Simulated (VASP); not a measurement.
A run of VASP 6.6.1 is set up as follows.

POSCAR

```
InSb
1.0
   -0.1040675326      3.2738308755      3.2738308755
    3.2738308755     -0.1040675326      3.2738308755
    3.2738308755      3.2738308755     -0.1040675326
In Sb
1 1
Direct
   -0.0025395477     -0.0025395477     -0.0025395477
    0.2525395477      0.2525395477      0.2525395477
```

INCAR.step1

```
SYSTEM = InSb
ALGO = Normal
EDIFF = 1E-4
ENCUT = 520
GGA = PE
ISMEAR = -1
LASPH = .TRUE.
LCHARG = .FALSE.
LREAL = .FALSE.
LWAVE = .TRUE.
NBANDS = 16
NELM = 100
PREC = Accurate
SIGMA = 0.02
```

File INCAR.step2:

```
SYSTEM = InSb
ALGO = Normal
EDIFF = 1E-6
ENCUT = 520
ISIF = 2
ISMEAR = -1
ISTART = 1
LASPH = .TRUE.
LCHARG = .FALSE.
LMIXTAU = .TRUE.
LREAL = .FALSE.
LWAVE = .FALSE.
METAGGA = R2SCAN
NBANDS = 16
NELM = 100
PREC = Accurate
SIGMA = 0.02
```

Contents of KPOINTS:

```
k-points
0
G
  6 6 6
  0 0 0
```

Potentials or basis: VASP PAW PBE potentials, release 64 (In_d, Sb).

The run is started by

```sh
$ cat potpaw_PBE.64/In_d/POTCAR potpaw_PBE.64/Sb/POTCAR > POTCAR
$ cp INCAR.step1 INCAR
$ mpirun -np 1 vasp_std > vasp.out
$ cp INCAR.step2 INCAR
$ mpirun -np 1 vasp_std > vasp.out
```

(1) Estimate the band gap on the k mesh.

(2) What does it give for the pressure?

Results:

(1) 0.30 eV, direct.

(2) -1.6 GPa.

Caveat: the cell differs from its parent crystal (epitaxial 111 strain +3.0%); the PAW data sets were made with another functional, which shifts forces and pressure a little; spin-orbit coupling is left out, which moves the levels of the heavy elements.

Cost: the r2SCAN single point behind this (2 atoms in its input) needed 2.3 min of wall time on one MPI rank of Intel Xeon Platinum 8259CL (Skylake/Cascade Lake). The host was shared with other jobs.
